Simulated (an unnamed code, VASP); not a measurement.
**One calculation of BaTiO3, two programs**

File INCAR:

```
SYSTEM = BaTiO3
  ALGO = Normal
  EDIFF = 1E-6
  ENCUT = 520
  GGA = PE
  ISIF = 2
  ISMEAR = 0
  LASPH = .True.
  LCHARG = .False.
  LREAL = .False.
  LWAVE = .False.
  NBANDS = 28
  NELM = 100
  PREC = Accurate
  SIGMA = 0.05
```

File KPOINTS:

```
k-points
0
Gamma
  8 8 8
  0 0 0
```

The input POSCAR:

```
BaTiO3
1.0
    4.0192318613      0.0000000000      0.0000000000
    0.0000000000      4.0192318613      0.0000000000
    0.0000000000      0.0000000000      4.0192813205
Ba Ti O
1 1 3
Direct
    0.0000000000      0.0000000000      0.0000000000
    0.5041550228      0.5000000000      0.5000000000
    0.5000000000      0.5000000000      0.0000000000
    0.5000000000      0.0000000000      0.5000000000
    0.0000000000      0.5000000000      0.5000000000
```

Input for the unnamed code:

```yaml
crystal:
  lattice:
    - [4.0192318613, 0.0, 0.0]
    - [0.0, 4.0192318613, 0.0]
    - [0.0, 0.0, 4.0192813205]
  atoms:
    - { symbol: Ba, position: [0.0, 0.0, 0.0] }
    - { symbol: Ti, position: [0.5041550228, 0.5, 0.5] }
    - { symbol: O, position: [0.5, 0.5, 0.0] }
    - { symbol: O, position: [0.5, 0.0, 0.5] }
    - { symbol: O, position: [0.0, 0.5, 0.5] }
basis:
  ecutwfc: 420
kpoints:
  mp_grid: { grid: [8, 8, 8] }
hamiltonian:
  xc: pbe
scf:
  occupations: { method: gaussian, width: 0.05 }
output:
  forces: true
  stress: true
  eigenvalues: true
  write_density: true
  write_potential: true
  elf: true
  volumetric_format: npy
```

Alike in both runs: task single point; functional PBE; k mesh 8 × 8 × 8; occupations gaussian, width 0.05 eV; no spin polarisation.

|  | VASP | unnamed code |
| --- | --- | --- |
| version | VASP 6.6.1 | unnamed code |
| potentials or method | VASP PAW PBE potentials, release 64 (Ba_sv, Ti_sv, O) | scalar-relativistic, plane waves, PAW |
| plane-wave cutoff (eV) | 520 | 420 |
| valence electrons in the cell | 40 | 40 |

|  | VASP | unnamed code | unnamed code less VASP |
| --- | --- | --- | --- |
| gap on the k mesh at the Fermi level (eV) | 1.72 | 1.78 | +0.064 |
| least direct gap on the mesh (eV) | 1.88 | 1.91 | +0.026 |
| pressure (GPa) | 1.7 | 0.0 | -1.71 |
| rms of the force components (eV/Å) | 0.029 | 0.031 | +0.0012 |

Atom by atom the forces differ by 0.002 eV/Å (rms over components). The unnamed code's warnings: near symmetry operations not taken.

Neither program's run includes spin-orbit coupling.

Run times:

- unnamed code: 29 s of wall time on 1 thread of an AMD EPYC 7R43 (Zen 3), started by `dft run input.yaml --threads 1 --pin off --max-ram 2560MiB --backend cpu --events-out ev --progress --plain --runs-dir out`.

Each run was timed once on a host shared with other jobs, which can slow it. A time includes anything else that the run computed. The unnamed code was a development build. These times show the scale of the cost.
